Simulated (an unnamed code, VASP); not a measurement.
**MoS2 in VASP and in the unnamed code**

File INCAR:

```
ALGO = Normal
DIPOL = 0.5 0.5 0.380
EDIFF = 1E-6
ENCUT = 400
GGA = PS
GGA_COMPAT = F
IDIPOL = 3
ISIF = 2
ISMEAR = 0
IVDW = 12
LASPH = T
LCHARG = F
LDIPOL = T
LREAL = F
LWAVE = F
NBANDS = 20
NELM = 120
NELMDL = -8
PREC = Accurate
SIGMA = 0.04
```

KPOINTS

```
k-points
0
Gamma
  12 12 1
```

The input POSCAR:

```
MoS2
1.0
    3.1203657833      0.0000000000      0.0000000000
   -1.5601828917      2.7023160375      0.0000000000
    0.0000000000      0.0000000000     24.4600000000
S Mo
2 1
Direct
    0.6666666667      0.3333333333      0.3166712966
    0.6666666667      0.3333333333      0.4442607556
    0.3333333333      0.6666666667      0.3805615595
```

Input for the unnamed code:

```yaml
crystal:
  lattice:
    - [3.1203657833, 0.0, 0.0]
    - [-1.5601828917, 2.7023160375, 0.0]
    - [0.0, 0.0, 24.46]
  atoms:
    - { symbol: S, position: [0.6666666667, 0.3333333333, 0.3166712966] }
    - { symbol: Mo, position: [0.3333333333, 0.6666666667, 0.3805615595] }
    - { symbol: S, position: [0.6666666667, 0.3333333333, 0.4442607556] }
basis:
  ecutwfc: 420
kpoints:
  mp_grid: { grid: [12, 12, 1] }
hamiltonian:
  xc: pbesol
  dispersion: d3bj
  pseudopotentials: { kind: paw, paw: { folder: soft_1 } }
scf:
  occupations: { method: gaussian, width: 0.04 }
  n_extra_bands: 7
  max_iter: 160
output:
  forces: true
  eigenvalues: true
  write_density: true
  write_potential: true
  elf: true
  volumetric_format: npy
efield:
  axis: 3
  dipole_correction: true
```

Alike in both runs: task single point; functional PBEsol; dispersion D3(BJ); k mesh 12 × 12 × 1; occupations gaussian, width 0.04 eV; no spin polarisation.

|  | VASP | unnamed code |
| --- | --- | --- |
| version | VASP 6.6.1 | unnamed code |
| potentials or method | VASP PAW PBE potentials, release 64 (S, Mo_sv), cutoff 400 eV | scalar-relativistic, plane waves, PAW |
| valence electrons in the cell | 26 | 26 |

The unnamed code gave:

* gap on the k mesh at the Fermi level (eV): 1.88
* least direct gap on the mesh (eV): 1.88
* rms of the force components (eV/Å): 0.038

Estimate VASP's values.

gap on the k mesh at the Fermi level (eV): 1.88; least direct gap on the mesh (eV): 1.88; rms of the force components (eV/Å): 0.039.

VASP's potentials were made for PBE, not for PBEsol, and the unnamed code warns of the same on its side.

Cost of the runs:

- unnamed code: 4.7 s of wall time on 2 threads of an Intel Xeon Platinum 8488C (Sapphire Rapids), started by `dft run input.yaml --threads 2 --pin off --max-ram 5120MiB --backend cpu --events-out ev --progress --plain --runs-dir out`.

Each run was timed once on a shared host, so it is rough. A run may also have computed things that aren't shown. The unnamed code was a development build. These times show the scale of the cost.
